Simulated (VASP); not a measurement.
# Mg in VASP: settings compared, part 2 of 2

VASP 6.6.1. Earlier steps stand in the parts before.

## 3. Single point, PBE (strained)

The input, INCAR:

```
SYSTEM = Mg
PREC = Accurate
ENCUT = 600
EDIFF = 1E-6
ISMEAR = 0
SIGMA = 0.1
LREAL = .False.
LASPH = .True.
NELM = 120
ALGO = Normal
ISIF = 2
LWAVE = .False.
LCHARG = .False.
GGA = PE
NBANDS = 7
GGA_COMPAT = .False.
```

The input, KPOINTS:

```
regular mesh
0
Gamma
  14 14 14
  0 0 0
```

The input, POSCAR:

```
Mg
1.0
    0.0000000000      2.2632648483      2.2969286883
    2.2969286883      0.0000000000      2.2969286883
    2.2969286883      2.2632648483      0.0000000000
Mg
1
Direct
    0.0000000000      0.0000000000      0.0000000000
```

Potentials or basis: VASP PAW PBE potentials, release 64 (Mg).

Run with:

```
cat potpaw_PBE.64/Mg/POTCAR > POTCAR
mpirun -np 1 vasp_std > vasp.out
```

OUTCAR:

```text
SYSTEM = Mg
   PREC = Accurate
   ENCUT = 600
   EDIFF = 1E-6
   ISMEAR = 0
   LREAL = .False.
   LASPH = .True.
   NELM = 120
   ISIF = 2
   GGA = PE

 ion  position               nearest neighbor table
   1  0.000  0.000  0.000-

  LATTYP: Found a body centered tetragonal cell.
 ALAT       =     3.2483477028
 C/A-ratio  =     1.3934868157

  Lattice vectors:

 A1 = (   0.0000000000,  -2.2632648483,   2.2969286883)
 A2 = (   0.0000000000,  -2.2632648483,  -2.2969286883)
 A3 = (   2.2969286883,   2.2632648483,   0.0000000000)

Analysis of symmetry for initial positions (statically):
=====================================================================
 Subroutine PRICEL returns:
 Original cell was already a primitive cell.

 Routine SETGRP: Setting up the symmetry group for a
 body centered tetragonal supercell.

 Subroutine GETGRP returns: Found 16 space group operations
 (whereof 16 operations were pure point group operations)
 out of a pool of 16 trial point group operations.

The static configuration has the point symmetry D_4h.

Analysis of symmetry for dynamics (positions and initial velocities):
=====================================================================
 Subroutine PRICEL returns:
 Original cell was already a primitive cell.

 Routine SETGRP: Setting up the symmetry group for a
 body centered tetragonal supercell.

 Subroutine GETGRP returns: Found 16 space group operations
 (whereof 16 operations were pure point group operations)
 out of a pool of 16 trial point group operations.

The dynamic configuration has the point symmetry D_4h.

 Subroutine INISYM returns: Found 16 space group operations
 (whereof 16 operations are pure point group operations),
 and found     1 'primitive' translations

----------------------------------------------------------------------------------------

                                     Primitive cell

  volume of cell :      23.8814

  direct lattice vectors                    reciprocal lattice vectors
     0.000000000  2.263264848  2.296928688    -0.217681987  0.220919792  0.217681987
     2.296928688  0.000000000  2.296928688     0.217681987 -0.220919792  0.217681987
     2.296928688  2.263264848  0.000000000     0.217681987  0.220919792 -0.217681987

  length of vectors
     3.224631634  3.248347703  3.224631634     0.378914831  0.378914831  0.378914831

  position of ions in fractional coordinates (direct lattice)
     0.000000000  0.000000000  0.000000000

  ion indices of the primitive-cell ions
   primitive index   ion index
                 1           1

----------------------------------------------------------------------------------------

 KPOINTS: regular mesh

Automatic generation of k-mesh.
 Grid dimensions read from file:
 generate k-points for:   14   14   14

 Generating k-lattice:

  Cartesian coordinates                     Fractional coordinates (reciprocal lattice)
    -0.015548713  0.015779985  0.015548713     0.071428571  0.000000000  0.000000000
     0.015548713 -0.015779985  0.015548713     0.000000000  0.071428571  0.000000000
     0.015548713  0.015779985 -0.015548713     0.000000000  0.000000000  0.071428571

  Length of vectors
     0.027065345  0.027065345  0.027065345

  Shift w.r.t. Gamma in fractional coordinates (k-lattice)
     0.000000000  0.000000000  0.000000000

 Subroutine IBZKPT returns following result:
 ===========================================

 Found    244 irreducible k-points:

 Following reciprocal coordinates:
            Coordinates               Weight
  0.000000  0.000000  0.000000      1.000000
  0.071429  0.000000  0.000000      8.000000
  0.142857  0.000000  0.000000      8.000000
  0.214286  0.000000  0.000000      8.000000
  0.285714  0.000000 -0.000000      8.000000
  0.357143  0.000000  0.000000      8.000000
[... 16 lines left out ...]
  0.214286  0.142857 -0.000000     16.000000
  0.285714  0.142857 -0.000000     16.000000
 [... further k-points ...]
   k-points           NKPTS =    244   k-points in BZ     NKDIM =    244   number of bands    NBANDS=      7
   number of dos      NEDOS =    301   number of ions     NIONS =      1
   total plane-waves  NPLWV =  21952
   dimension x,y,z NGX =    28 NGY =   28 NGZ =   28
   dimension x,y,z NGXF=    56 NGYF=   56 NGZF=   56
   ions per type =               1
   NGX,Y,Z   is equivalent  to a cutoff of  14.44, 14.33, 14.44 a.u.
   NGXF,Y,Z  is equivalent  to a cutoff of  28.87, 28.66, 28.87 a.u.
 SYSTEM =  Mg
   PREC   = accura    normal or accurate (medium, high low for compatibility)
   ISTART =      0    job   : 0-new  1-cont  2-samecut
   ICHARG =      2    charge: 1-file 2-atom 10-const
   ISPIN  =      1    spin polarized calculation?
   LNONCOLLINEAR =      F non collinear calculations
   LSORBIT =      F    spin-orbit coupling
   LASPH  =      T    aspherical Exc in radial PAW
   ENCUT  =  600.0 eV  44.10 Ry    6.64 a.u.   6.44  6.49  6.44*2*pi/ulx,y,z
   NELM   =    120;   NELMIN=  2; NELMDL= -5     # of ELM steps
   EDIFF  = 0.1E-05   stopping-criterion for ELM
   LREAL  =      F    real-space projection
   EDIFFG = 0.1E-04   stopping-criterion for IOM
   NSW    =      0    number of steps for IOM
   IBRION =     -1    ionic relax: 0-MD 1-quasi-New 2-CG
   NFREE  =      0    steps in history (QN), initial steepest desc. (CG)
   ISIF   =      2    stress and relaxation
   ISYM   =      2    0-nonsym 1-usesym 2-fastsym
   POTIM  = 0.5000    time-step for ionic-motion
   TEBEG  =    0.0;   TEEND  =   0.0 temperature during run
   PSTRESS=    0.0 pullay stress
   NELECT =       2.0000    total number of electrons
   NUPDOWN=      -1.0000    fix difference up-down
   EMIN   =  10.00;   EMAX   =-10.00  energy-range for DOS
   EFERMI =   0.00;   METHOD = LEGACY
   ISMEAR =     0;   SIGMA  =   0.10  broadening in eV -4-tet -1-fermi 0-gaus
   EFERMI_NEDOS =   21; number of points for ismear=-14 and -15
   IALGO  =     38    algorithm
   IMIX   =      4    mixing-type and parameters
     AMIX     =   0.40;   BMIX     =  1.00
     AMIX_MAG =   1.60;   BMIX_MAG =  1.00
  volume/ion in A,a.u.               =      23.88       161.16
  Fermi-wavevector in a.u.,A,eV,Ry     =   0.716250  1.353516  6.979982  0.513014
  Thomas-Fermi vector in A             =   1.804622
   LORBIT       =      0    0 simple, 1 ext, 2 COOP (PROOUT), +10 PAW based schemes
   GGA     = PE    functional components
   LHFCALC =     F    Hartree Fock is set to
   AEXX    =    0.0000 exact exchange contribution
   IVDW    =     0    specifies the selected vdW correction
   LEPSILON=     F    determine dielectric tensor
   LRPA    =     F    only Hartree local field effects (RPA)
 non-spin polarized calculation
 Gauss-broadening in eV      SIGMA  =   0.10
  energy-cutoff  :      600.00
  volume of cell :       23.88
 maximum number of plane-waves:       821
 NGX is ok and might be reduce to    28

 number of electron       2.0000000 magnetization

 Free energy of the ion-electron system (eV)
  ---------------------------------------------------
  ext. energy  EPLUGINS =         0.00000000
  ---------------------------------------------------
  free energy    TOTEN  =        -1.49564469 eV

  energy without entropy =       -1.49425261  energy(sigma->0) =       -1.49494865

 E-fermi :   2.4082     XC(G=0):  -8.3700

 val. band max:        2.3871908300   @ k =   0.5000   0.1429   0.0000
 cond. band min:       2.4221229833   @ k =  -0.4286   0.4286   0.0000
 fundamental gap:      0.0349321532
 Fermi energy:         2.4082045275

 k-point     1 :       0.0000    0.0000    0.0000
  band No.  band energies     occupation
      1      -4.3329      2.00000
      2      14.5042      0.00000
      3      14.5042      0.00000
      4      14.6073      0.00000
      5      16.2421      0.00000
      6      16.2754      0.00000
      7      16.2754      0.00000
[... 221 lines left out ...]
 k-point    24 :       0.2857    0.1429   -0.0000
  band No.  band energies     occupation
      1      -2.7357      2.00000
      2       7.9398      0.00000
      3      11.4434      0.00000
      4      12.1292      0.00000
      5      12.9434      0.00000
      6      16.1450      0.00000
      7      19.3535      0.00000

 [... further k-points ...]

------------------------ aborting loop because EDIFF is reached ----------------------------------------

  FORCE on cell =-STRESS in cart. coord.  units (eV):
  Direction    XX          YY          ZZ          XY          YZ          ZX
  --------------------------------------------------------------------------------------
  -------------------------------------------------------------------------------------
  Total       -0.1969151     -0.1093320     -0.1969151     -0.0000000     -0.0000000      0.0000000
  in kB      -13.2107996     -7.3349574    -13.2107996     -0.0000000     -0.0000000      0.0000000
  external PRESSURE =     -11.2521855 kB  Pullay stress =       0.0000000 kB

 VOLUME and BASIS-vectors are now :
 -----------------------------------------------------------------------------
  energy-cutoff  :      600.00
  volume of cell :       23.88
      direct lattice vectors                 reciprocal lattice vectors
     0.000000000  2.263264848  2.296928688    -0.217681987  0.220919792  0.217681987
     2.296928688  0.000000000  2.296928688     0.217681987 -0.220919792  0.217681987
     2.296928688  2.263264848  0.000000000     0.217681987  0.220919792 -0.217681987

 POSITION                                       TOTAL-FORCE (eV/Angst)
 -----------------------------------------------------------------------------------
      0.00000      0.00000      0.00000         0.000000      0.000000      0.000000
 -----------------------------------------------------------------------------------
    total drift:                                0.000000      0.000000     -0.000000

  FREE ENERGIE OF THE ION-ELECTRON SYSTEM (eV)
  ---------------------------------------------------
  free  energy   TOTEN  =        -1.4956446905 eV

  energy  without entropy=       -1.4942526086  energy(sigma->0) =       -1.49494865
```

stdout:

```text
POSCAR found type information on POSCAR Mg
 POSCAR found :  1 types and       1 ions
 scaLAPACK will be used
 LDA part: xc-table for (Slater+PW92), standard interpolation
 POSCAR, INCAR and KPOINTS ok, starting setup
 FFT: planning ... GRIDC
 FFT: planning ... GRID_SOFT
 FFT: planning ... GRID
 WAVECAR not read
 entering main loop
```

Wall time 59 s (1 thread of Intel Xeon Platinum 8259CL at 2.50GHz (Skylake/Cascade Lake), shared host); peak memory 0.19 GiB.

What came out:

| Quantity | Value |
| --- | --- |
| Free energy | -1.4956 eV |
| Pressure | -1.1 GPa |
| Band gap on the k mesh | zero (bands 1 and 2 overlap by 2.39 eV) |

Levels at points of the mesh, in eV from the Fermi level:
| k point | band 1 | band 2 | band 3 | band 4 | band 5 | band 6 |
| --- | --- | --- | --- | --- | --- | --- |
| (0.00, 0.00, 0.00) | -6.74 | 12.10 | 12.10 | 12.20 | 13.83 | 13.87 |
| (0.50, 0.00, 0.00) | -1.63 | -1.28 | 10.94 | 11.20 | 11.57 | 11.83 |
| (0.50, 0.50, 0.00) | -0.25 | 0.71 | 6.08 | 6.80 | 6.86 | 9.50 |
| (0.50, 0.00, 0.50) | -0.07 | 0.93 | 5.93 | 6.61 | 6.61 | 9.30 |

Caveat: the cell differs from its parent crystal (strained).

## 4. Single point, PBE (strained)

The input, INCAR:

```
SYSTEM = Mg
ALGO     = Normal         ! electronic algorithm
EDIFF    = 1E-6           ! SCF threshold, eV
ENCUT    = 600            ! plane-wave cutoff, eV
GGA      = PE             ! functional
GGA_COMPAT= .FALSE.      
ISIF     = 2              ! what is computed and relaxed
ISMEAR   = 0              ! smearing method
LASPH    = .TRUE.         ! aspherical terms in the spheres
LCHARG   = .FALSE.        ! write CHGCAR
LREAL    = .FALSE.        ! projectors in reciprocal space
LWAVE    = .FALSE.        ! write WAVECAR
NBANDS   = 7              ! bands
NELM     = 120            ! most SCF steps
PREC     = Accurate       ! precision mode
SIGMA    = 0.1            ! smearing width, eV
```

The input, KPOINTS:

```
k-points
0
G
  15 15 15
  0 0 0
```

The input, POSCAR:

```
Mg
1.0
   -0.0448851200      2.2654642192      2.2654642192
    2.2654642192     -0.0448851200      2.2654642192
    2.2654642192      2.2654642192     -0.0448851200
Mg
1
Direct
    0.0000000000      0.0000000000      0.0000000000
```

Run with:

```
cat potpaw_PBE.64/Mg/POTCAR > POTCAR
mpirun -np 1 vasp_std > vasp.out
```

Wall time 74 s (1 thread of Intel Xeon Platinum 8259CL at 2.50GHz (Skylake/Cascade Lake), shared host); peak memory 0.21 GiB.

The run converged. Its results:

```yaml
Free_energy: -1.4889 eV
Pressure: -1.2 GPa
Band_gap_on_the_k_mesh: zero (bands 1 and 2 overlap by 2.40 eV)
```

Stress tensor (GPa, compression positive):
```
-1.25  0.37  0.37
 0.37 -1.25  0.37
 0.37  0.37 -1.25
```

Levels at points of the mesh, in eV from the Fermi level:
| k point | band 1 | band 2 | band 3 | band 4 |
| --- | --- | --- | --- | --- |
| (0.00, 0.00, 0.00) | -6.71 | 11.88 | 11.88 | 12.63 |

Caveat: the cell differs from its parent crystal (strained).

## 5. Summary

```csv
level,cell,k mesh,cutoff (eV),gap on the mesh (eV),pressure (GPa)
r2SCAN,"a = 3.062 Å, angles 60.0°, 1 atom",16 × 16 × 16,660,none,5.2
PBE,"a = 3.225, b = 3.248 Å, angles 59.8, 60.5, 59.8°, 1 atom",14 × 14 × 14,600,none,-1.1
PBE,"a = 3.204 Å, angles 61.3°, 1 atom",15 × 15 × 15,600,none,-1.2
```

Alike in all rows: task single point; potentials or basis VASP PAW PBE potentials, release 64 (Mg); no spin polarisation; smearing gaussian 0.1 eV.

Caveats: the cell stands under pressure (at least some runs); the PAW data sets were made with another functional, which shifts forces and pressure a little (at least some runs).

Total energies depend on the potentials used, so only differences within one code and one set of settings carry meaning.

The gap in the log of VASP goes by the Fermi energy; the results here count the filled bands.